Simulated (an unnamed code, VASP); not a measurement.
## One calculation of C, two programs

Contents of INCAR:

```
SYSTEM = C
PREC     = Accurate       ! precision mode
ENCUT    = 520            ! plane-wave cutoff, eV
EDIFF    = 1E-6           ! SCF threshold, eV
ISMEAR   = 0              ! smearing method
SIGMA    = 0.03           ! smearing width, eV
LREAL    = .FALSE.        ! projectors in reciprocal space
LASPH    = .TRUE.         ! aspherical terms in the spheres
NELM     = 100            ! most SCF steps
ALGO     = Normal         ! electronic algorithm
ISIF     = 2              ! what is computed and relaxed
LWAVE    = .FALSE.        ! write WAVECAR
LCHARG   = .FALSE.        ! write CHGCAR
GGA      = PE             ! functional
IVDW     = 12             ! dispersion correction
NBANDS   = 16             ! bands
```

The input KPOINTS:

```
regular mesh
0
G
  14 10 8
  0 0 0
```

The input POSCAR:

```
C
1.0
   -1.2327815062      2.1341012746      0.0000000000
   -1.2327815062      0.0000000000     -3.3978816559
   -3.6983445185     -2.1341012746      0.0000000000
C
4
Direct
    0.2447650744      0.0213073401      0.9113493727
    0.7553247254     -0.0213073401      0.4219540273
    0.2471769318      0.0111834093      0.5805724131
    0.7527332684     -0.0111834093      0.0861241869
```

Input for the unnamed code:

```yaml
crystal:
  lattice:
    - [-1.2327815062, 2.1341012746, 0.0]
    - [-1.2327815062, 0.0, -3.3978816559]
    - [-3.6983445185, -2.1341012746, 0.0]
  atoms:
    - { symbol: C, position: [0.2447650744, 0.0213073401, 0.9113493727] }
    - { symbol: C, position: [0.7553247254, -0.0213073401, 0.4219540273] }
    - { symbol: C, position: [0.2471769318, 0.0111834093, 0.5805724131] }
    - { symbol: C, position: [0.7527332684, -0.0111834093, 0.0861241869] }
basis:
  ecutwfc: 520.0
kpoints:
  mp_grid: { grid: [14, 10, 8] }
hamiltonian:
  xc: pbe
  pseudopotentials: { kind: paw, paw: { folder: soft_1 } }
  dispersion: d3bj
scf:
  occupations: { method: gaussian, width: 0.03 }
output:
  forces: true
  stress: true
  eigenvalues: true
```

Change from the starting cell: mode 4 frozen in at -0.017 Å and mode 6 at -0.055 Å (largest displacements).

Alike in both runs: task single point; functional PBE; dispersion D3(BJ); k mesh 14 × 10 × 8; occupations gaussian, width 0.03 eV; no spin polarisation.

|  | VASP | unnamed code |
| --- | --- | --- |
| version | VASP 6.6.1 | unnamed code |
| potentials or method | VASP PAW PBE potentials, release 64 (C) | scalar-relativistic, plane waves, PAW |
| plane-wave cutoff (eV) | 520 | 520 |
| valence electrons in the cell | 16 | 16 |

VASP gave:

* gap on the k mesh at the Fermi level (eV): 0.46
* least direct gap on the mesh (eV): 0.57
* pressure (GPa): -0.6
* traceless stress, the component that is largest in VASP (GPa): -0.45
* rms of the force components (eV/Å): 0.579

Estimate the unnamed code's values.

gap on the k mesh at the Fermi level (eV): 0.46; least direct gap on the mesh (eV): 0.57; pressure (GPa): -1.0; traceless stress, the component that is largest in VASP (GPa): 0.07; rms of the force components (eV/Å): 0.582.

Atom by atom the forces differ by 0.003 eV/Å (rms over components).

Cost of the runs:

- unnamed code: 9.3 s of wall time on 4 threads of an Arm Neoverse V2, started by `dft run input.yaml --threads 4 --pin off --max-ram 8192MiB --backend cpu --events-out ev --progress --plain --runs-dir out`.

Each run was timed once on a host shared with other jobs, which can slow it. A time includes anything else that the run computed. The unnamed code was a development build. These times show the scale of the cost.
